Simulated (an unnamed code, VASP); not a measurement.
**ZnO: VASP beside the unnamed code**

```xyz
20
Lattice="3.2330 0.0000 0.0000 0.0000 5.2088 0.0000 0.0000 0.0000 26.1328" Properties=species:S:1:pos:R:3 pbc="T T T"
Zn    1.6165   -0.1814    7.3645
Zn    3.2330    2.6225    7.8194
Zn    3.2330    0.0144    9.8685
Zn    1.6165    2.6543   10.6968
Zn    1.6165    0.0364   12.6265
Zn    3.2330    2.6407   13.5063
Zn    3.2330    0.0499   15.4360
Zn    1.6165    2.6187   16.2643
Zn    1.6165    0.0181   18.3134
Zn    0.0000    2.4229   18.7684
O     1.6165    3.2208    7.0006
O     3.2330    0.6562    7.9581
O     3.2330    3.2613    9.7759
O     1.6165    0.6702   10.7545
O     1.6165    3.2707   12.5842
O     3.2330    0.6663   13.5487
O     3.2330    3.2746   15.3783
O     1.6165    0.6569   16.3570
O     1.6165    3.2606   18.1747
O     0.0000    0.6164   19.1322
```

Alike in both runs: functional PBEsol; k mesh 5 × 4 × 1; occupations gaussian, width 0.03 eV; no spin polarisation.

The unnamed code relaxed the structure, and its values are those at the end. VASP's run is a single point on that final structure, the one shown.

|  | VASP | unnamed code |
| --- | --- | --- |
| version | VASP 6.6.1 | unnamed code |
| potentials or method | VASP PAW PBE potentials, release 64 (Zn, O), cutoff 520 eV | scalar-relativistic, plane waves, PAW |
| valence electrons in the cell | 180 | 180 |

VASP gave:

```
gap on the k mesh at the Fermi level (eV) : 0.80
least direct gap on the mesh (eV)         : 0.80
rms of the force components (eV/Å)        : 0.030
```

Estimate the unnamed code's values.

gap on the k mesh at the Fermi level (eV): 0.81; least direct gap on the mesh (eV): 0.81; rms of the force components (eV/Å): 0.022.

VASP's potentials were made for PBE, not for PBEsol, and the unnamed code warns of the same on its side.

Run times:

|  | VASP | unnamed code |
| --- | --- | --- |
| wall time | not given | 42 s |
| run on | 1 core | 4 threads |
| processor | Intel Xeon 6975P-C (Granite Rapids) | Intel Xeon 6975P-C (Granite Rapids) |
| launch command | `mpirun -np 1 vasp_std > vasp.out` | `dft run input.yaml --threads 4 --pin off --max-ram 10240MiB --backend cpu --events-out ev --progress --plain --runs-dir out` |

Each time is that of a single run on a host shared with other jobs, which can slow it. The unnamed code's time covers its whole relaxation, of 5 steps. The unnamed code was a development build. These times show the scale of the cost.
